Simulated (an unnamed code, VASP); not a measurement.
**One calculation of CoO, two programs**

```
Co O
1.0
     1.50547    0.86918    2.43993
    -1.50547    0.86918    2.43993
     0.00000   -1.73837    2.43993
Co O
1 1
Direct
  0.00000 0.00000 0.00000
  0.50000 0.50000 0.50000
```

Alike in both runs: task single point; functional PBE; k mesh 10 × 10 × 10; collinear spin; Hubbard terms Co d U = 4.0 eV.

```csv
,VASP,unnamed code
version,VASP 6.6.1,unnamed code
potentials or method,"VASP PAW PBE potentials, release 64 (Co, O), cutoff 600 eV","plane waves, PAW"
occupations,"methfessel-paxton of order 1, width 0.1 eV","cold, width 0.1 eV"
valence electrons in the cell,15,23
```

```tsv
	VASP	unnamed code	unnamed code less VASP
net moment per atom (μB)	1.50	1.50	0.000
size of the moment on the site where the two differ most (μB)	2.75	2.61	-0.138
```

Site moments also hang on the region over which each program counts them. The programs project onto different local orbitals, so the same U acts differently, and such runs can settle in different states. VASP's potentials hold 15 valence electrons a cell and the unnamed code's 23, so a difference there can come from the potentials and not from the codes. The unnamed code's warnings: stability check not made.
